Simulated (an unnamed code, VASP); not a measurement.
**LaSb2Au in VASP and in the unnamed code**

```
La Sb Au
1.0
     4.38647    0.00000    0.00000
     0.00000    4.38647    0.00000
     0.00000    0.00000   10.28276
La Sb Au
2 4 2
Direct
  0.50000 0.00000 0.74821
  0.00000 0.50000 0.25179
  0.50000 0.00000 0.17163
  0.00000 0.50000 0.82837
  0.00000 0.00000 0.50000
  0.50000 0.50000 0.50000
  0.00000 0.00000 0.00000
  0.50000 0.50000 0.00000
```

Alike in both runs: functional LDA; k mesh 8 × 8 × 4; occupations gaussian, width 0.1 eV; no spin polarisation.

The unnamed code relaxed the structure, and its values are those at the end. VASP's run is a single point on that final structure, the one shown.

|  | VASP | unnamed code |
| --- | --- | --- |
| version | VASP 6.6.1 | unnamed code |
| potentials or method | VASP PAW LDA potentials, release 64 (La, Sb, Au) | scalar-relativistic, plane waves, PAW |
| plane-wave cutoff (eV) | 500 | 420 |
| valence electrons in the cell | 64 | 120 |

```tsv
	VASP	unnamed code	unnamed code less VASP
gap on the k mesh at the Fermi level (eV)	none	none	-
pressure (GPa)	0.2	0.0	-0.15
rms of the force components (eV/Å)	0.011	0.000	-0.0111
```

LDA's correlation is that of Perdew and Zunger in VASP and of Perdew and Wang (1992) in the unnamed code. A gap of «none» marks a metal or a gap that the smearing closes. VASP's potentials hold 64 valence electrons a cell and the unnamed code's 120, so a difference there can come from the potentials and not from the codes.

Spin-orbit coupling is off throughout.

How long it took:

|  | VASP | unnamed code |
| --- | --- | --- |
| wall time | not given | 81 s |
| run on | 1 core | 4 threads |
| processor | Intel Xeon 8259CL | Arm Neoverse V2 |
| launch command | `mpirun -np 1 vasp_std > vasp.out` | `dft run input.yaml --threads 4 --pin off --max-ram 10240MiB --backend cpu --events-out ev --progress --plain --runs-dir out` |

Each run was timed once on a shared host, so it is rough. The unnamed code's time covers its whole relaxation, of 7 steps. The unnamed code was a development build.
